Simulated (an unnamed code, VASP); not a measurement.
# HfSiO4 in VASP and in the unnamed code

Contents of INCAR:

```
PREC = Accurate
ENCUT = 600
EDIFF = 1E-6
ISMEAR = 0
SIGMA = 0.1
LREAL = F
LASPH = T
NELM = 80
ALGO = Normal
ISIF = 3
LWAVE = F
LCHARG = F
GGA = PE
IBRION = 2
NSW = 100
EDIFFG = -0.01
```

Contents of KPOINTS:

```
regular mesh
0
Gamma
  12 12 8
```

The input POSCAR:

```
HfSiO4
1.0
    3.6131631560      0.0000000000      0.0000000000
   -1.8065815780      3.1290910811      0.0000000000
    0.0000000000      0.0000000000      5.5477022456
Hf Si O
1 1 4
Direct
    0.0000000000      0.0000000000      0.5000000000
    0.0000000000      0.0000000000      0.0000000000
    0.6666666667      0.3333333333      0.2736770697
    0.3333333333      0.6666666667      0.7263229303
    0.3333333333      0.6666666667      0.2736770697
    0.6666666667      0.3333333333      0.7263229303
```

Input for the unnamed code:

```yaml
crystal:
  lattice:
    - [3.6131631579, 0.0, 0.0]
    - [-1.8065815789, 3.1290910827, 0.0]
    - [0.0, 0.0, 5.5477022198]
  atoms:
    - { symbol: Hf, position: [0.0, 0.0, 0.5] }
    - { symbol: Si, position: [0.0, 0.0, 0.0] }
    - { symbol: O, position: [0.6666666667, 0.3333333333, 0.2736770664] }
    - { symbol: O, position: [0.3333333333, 0.6666666667, 0.7263229336] }
    - { symbol: O, position: [0.3333333333, 0.6666666667, 0.2736770664] }
    - { symbol: O, position: [0.6666666667, 0.3333333333, 0.7263229336] }
basis:
  ecutwfc: 420
kpoints:
  mp_grid: { grid: [12, 12, 8] }
hamiltonian:
  xc: pbe
scf:
  occupations: { method: gaussian, width: 0.1 }
output:
  forces: true
  stress: true
  eigenvalues: true
  write_density: true
  write_potential: true
  elf: true
  volumetric_format: npy
relax:
  adjacent_minimum: "off"
  f_tol: 0.01
  max_steps: 80
  cell: { stress_tol: 0.05 }
```

Change from the starting cell: species swapped into the MgAlB4 type (P6/mmm, No. 191).

Alike in both runs: task relaxation of cell and atoms; functional PBE; k mesh 12 × 12 × 8; occupations gaussian, width 0.1 eV; no spin polarisation.

|  | VASP | unnamed code |
| --- | --- | --- |
| version | VASP 6.6.1 | unnamed code |
| potentials or method | VASP PAW PBE potentials, release 64 (Hf_pv, Si, O) | scalar-relativistic, plane waves, PAW |
| plane-wave cutoff (eV) | 600 | 420 |
| valence electrons in the cell | 38 | 54 |

The unnamed code gave:

```
gap on the k mesh at the Fermi level, each at its own relaxed structure (eV)  : none
relaxed volume (Å³/atom)                                                      : 10.51
relaxed length of the cell vector where the two differ most in proportion (Å) : 5.577
```

Q: Which values does VASP return?

A: gap on the k mesh at the Fermi level, each at its own relaxed structure (eV): none; relaxed volume (Å³/atom): 10.40; relaxed length of the cell vector where the two differ most in proportion (Å): 5.554.

A gap of «none» marks a metal or a gap that the smearing closes. VASP's potentials hold 38 valence electrons a cell and the unnamed code's 54, so a difference there can come from the potentials and not from the codes.

Spin-orbit coupling is off throughout.

Time and hardware:

|  | VASP | unnamed code |
| --- | --- | --- |
| wall time | not given | 125 s |
| run on | 1 core | 1 thread |
| processor | Intel Xeon 6975P-C (Granite Rapids) | Intel Xeon Platinum 8259CL (Skylake/Cascade Lake) |
| launch command | `mpirun -np 1 vasp_std > vasp.out` | `dft run input.yaml --threads 1 --pin off --max-ram 2560MiB --backend cpu --events-out ev --progress --plain --runs-dir out` |

Each time is that of a single run on a host shared with other jobs, which can slow it. The unnamed code's time covers its whole relaxation, of 7 steps. The unnamed code was a development build. These times show the scale of the cost.
